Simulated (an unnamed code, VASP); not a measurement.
## AlCu3: VASP beside the unnamed code

The input INCAR:

```
SYSTEM = AlCu3
PREC     = Accurate       ! precision mode
ENCUT    = 520            ! plane-wave cutoff, eV
EDIFF    = 1E-6           ! SCF threshold, eV
ISMEAR   = 0              ! smearing method
SIGMA    = 0.1            ! smearing width, eV
LREAL    = .False.        ! projectors in reciprocal space
LASPH    = .True.         ! aspherical terms in the spheres
NELM     = 80             ! most SCF steps
ALGO     = Fast           ! electronic algorithm
ISIF     = 2              ! what is computed and relaxed
LWAVE    = .False.        ! write WAVECAR
LCHARG   = .True.         ! write CHGCAR
GGA      = PE             ! functional
LELF     = .True.         ! ELF
LVHAR    = .True.       
NBANDS   = 26             ! bands
```

Contents of KPOINTS:

```
Automatic mesh
0
Gamma
  4 4 6
  0 0 0
```

The input POSCAR:

```
AlCu3
1.0
    2.6618829000     -3.4292828000      0.0000000000
    2.6618829000      3.4292828000      0.0000000000
    0.0000000000      0.0000000000      2.7653029000
Al Cu
1 3
Direct
    0.0000000000      0.0000000000      0.0000000000
    0.0000000000      0.5000000000      0.5000000000
    0.5000000000      0.5000000000      0.0000000000
    0.5000000000      0.0000000000      0.5000000000
```

Input for the unnamed code:

```yaml
crystal:
  lattice:
    - [2.6618829, -3.4292828, 0.0]
    - [2.6618829, 3.4292828, 0.0]
    - [0.0, 0.0, 2.7653029]
  atoms:
    - { symbol: Al, position: [0.0, 0.0, 0.0] }
    - { symbol: Cu, position: [0.0, 0.5, 0.5] }
    - { symbol: Cu, position: [0.5, 0.5, 0.0] }
    - { symbol: Cu, position: [0.5, 0.0, 0.5] }
basis:
  ecutwfc: 420
kpoints:
  mp_grid: { grid: [4, 4, 6] }
hamiltonian:
  xc: pbe
scf:
  occupations: { method: gaussian, width: 0.1 }
  lower_state_search: "off"
output:
  forces: true
  stress: true
  eigenvalues: true
```

Alike in both runs: task single point; functional PBE; k mesh 4 × 4 × 6; occupations gaussian, width 0.1 eV; no spin polarisation.

|  | VASP | unnamed code |
| --- | --- | --- |
| version | VASP 6.6.1 | unnamed code |
| potentials or method | VASP PAW PBE potentials, release 64 (Al, Cu), cutoff 520 eV | scalar-relativistic, plane waves, PAW |
| valence electrons in the cell | 36 | 60 |

VASP gave:

| Quantity | Value |
| --- | --- |
| gap on the k mesh at the Fermi level (eV) | none |
| pressure (GPa) | 0.4 |
| traceless stress, the component that is largest in VASP (GPa) | -1.30 |

Q: What did the unnamed code give for the same quantities?

A: gap on the k mesh at the Fermi level (eV): none; pressure (GPa): -0.2; traceless stress, the component that is largest in VASP (GPa): -1.24.

A gap of «none» marks a metal or a gap that the smearing closes. The functional is the same, so the differences come from potentials, cutoffs and numerics. VASP's potentials hold 36 valence electrons a cell and the unnamed code's 60, so a difference there can come from the potentials and not from the codes.

The k mesh is coarse, so the values compare programs but aren't converged.

How long it took:

|  | VASP | unnamed code |
| --- | --- | --- |
| wall time | not given | 3.6 s |
| run on | 1 core | 1 thread |
| processor | Intel Xeon Platinum 8375C (Ice Lake) | Arm Neoverse V2 |
| launch command | `mpirun -np 1 vasp_std > vasp.out` | `dft run input.yaml --threads 1 --pin off --max-ram 3072MiB --backend cpu --events-out ev --progress --plain --runs-dir out` |

Each time is that of a single run on a host shared with other jobs, which can slow it. A run may also have computed things that aren't shown. The unnamed code was a development build. These times show the scale of the cost.
